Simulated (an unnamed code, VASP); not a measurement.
# TaN: VASP beside the unnamed code

```
N Ta
1.0
     5.76159    0.00000    0.00000
     0.00000    5.85703    0.00000
     0.00000    0.00000   26.66532
N Ta
12 12
Direct
  0.00000 0.75000 0.30002
  0.00000 0.25000 0.30002
  0.50000 0.75000 0.30002
  0.50000 0.25000 0.30002
  0.00000 0.50000 0.39513
  0.00000 0.00000 0.39513
  0.50000 0.50000 0.39513
  0.50000 0.00000 0.39513
  0.99994 0.25356 0.49386
  0.99995 0.75405 0.49500
  0.49997 0.24720 0.48604
  0.49996 0.74482 0.49065
  0.25000 0.00000 0.33172
  0.25000 0.50000 0.33172
  0.75000 0.00000 0.33172
  0.75000 0.50000 0.33172
  0.24903 0.75050 0.42864
  0.24908 0.24930 0.42732
  0.75095 0.75051 0.42864
  0.75089 0.24930 0.42732
  0.25799 0.49419 0.52333
  0.26441 0.00473 0.52601
  0.74187 0.49418 0.52334
  0.73549 0.00473 0.52600
```

Alike in both runs: task single point; functional PBE; dispersion D3(BJ); k mesh 3 × 3 × 1; occupations gaussian, width 0.1 eV; no spin polarisation.

```csv
,VASP,unnamed code
version,VASP 6.6.1,unnamed code
potentials or method,"VASP PAW PBE potentials, release 64 (N, Ta_pv)","scalar-relativistic, plane waves, PAW"
plane-wave cutoff (eV),520,420
valence electrons in the cell,192,216
```

```tsv
	VASP	unnamed code	unnamed code less VASP
gap on the k mesh at the Fermi level (eV)	none	none	-
rms of the force components (eV/Å)	1.104	1.111	+0.0069
```

A gap of «none» marks a metal or a gap that the smearing closes. VASP's potentials hold 192 valence electrons a cell and the unnamed code's 216, so a difference there can come from the potentials and not from the codes.

The k mesh is coarse, so the values compare programs but aren't converged. Neither program's run includes spin-orbit coupling.

How long it took:

|  | VASP | unnamed code |
| --- | --- | --- |
| wall time | not given | 22 s |
| run on | 1 core | 4 threads |
| processor | Intel Xeon Platinum 8488C (Sapphire Rapids) | Intel Xeon at 2.7 GHz |
| launch command | `mpirun -np 1 vasp_std > vasp.out` | `dft run input.yaml --threads 4 --pin off --max-ram 10240MiB --backend cpu --events-out ev --progress --plain --runs-dir out` |

Each time is that of a single run on a host shared with other jobs, which can slow it. A time includes anything else that the run computed. The unnamed code was a development build.
